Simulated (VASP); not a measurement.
Bi: relaxation of cell and atoms with LDA

Crystal: Bi.

```
Bi
1.0
     0.00000    2.51984    2.51984
     2.51984    0.00000    2.51984
     2.51984    2.51984    0.00000
Bi
1
Direct
  0.00000 0.00000 0.00000
```

This isn't the form of Bi at room conditions, which is rhombohedral.

- Program: VASP 6.6.1
- Task: relaxation of cell and atoms
- Functional: LDA
- Potentials or basis: VASP PAW LDA potentials, release 64 (Bi_d)
- Cutoff: 500 eV
- k mesh: 14 × 14 × 14
- Occupations: fermi-dirac, width 0.08 eV
- Spin: no spin polarisation
- Dipole correction: no
- Further INCAR settings: ALGO = Normal; EDIFF = 1e-07; IBRION = 2; EDIFFG = -0.005; NSW = 60; ISIF = 3

The relaxed volume is 29.59 Å³/atom and the relaxed cell is a = 3.472 Å, b = 3.472 Å, c = 3.472 Å, α = 60.00°, β = 60.00°, γ = 60.00°. The space group after relaxing (to 0.1 Å) is Fm-3m (No. 225) and the energy gained by relaxing is 32.9 meV/atom. The ionic steps are 3. The pressure after relaxing is 0.0 GPa and the band gap on the k mesh is zero (an odd number of electrons rules out a gap without spin polarisation).

Step by step:
| step | energy change (eV) | largest force (eV/Å) | pressure (GPa) | volume (Å³) |
| --- | --- | --- | --- | --- |
| 1 | 0.0000 | 0.0000 | -4.06 | 32.00 |
| 2 | -0.0228 | 0.0000 | 2.84 | 28.39 |
| 3 | -0.0329 | 0.0000 | 0.02 | 29.59 |

Final structure:
```
Bi
1.0
     0.00000    2.45496    2.45496
     2.45496    0.00000    2.45496
     2.45496    2.45496    0.00000
Bi
1
Direct
  0.00000 0.00000 0.00000
```

Levels at points of the mesh, in eV from the Fermi level:
| k point | band 3 | band 4 | band 5 | band 6 | band 7 | band 8 | band 9 | band 10 | band 11 |
| --- | --- | --- | --- | --- | --- | --- | --- | --- | --- |
| (0.00, 0.00, 0.00) | -23.11 | -23.02 | -23.02 | -14.02 | 5.19 | 5.19 | 5.19 | 9.06 | 9.52 |
| (0.50, 0.00, 0.00) | -23.10 | -22.93 | -22.93 | -10.90 | -5.63 | 3.49 | 3.49 | 7.74 | 8.59 |
| (0.50, 0.50, 0.00) | -22.94 | -22.91 | -22.91 | -9.68 | -4.78 | 0.29 | 0.29 | 4.13 | 5.33 |

It took 62 s on 1 thread of Intel(R) Xeon(R) Processor (Emerald Rapids), on a shared host, peak memory 0.17 GiB.

Caveat: spin-orbit coupling is left out, which moves the levels of the heavy elements.
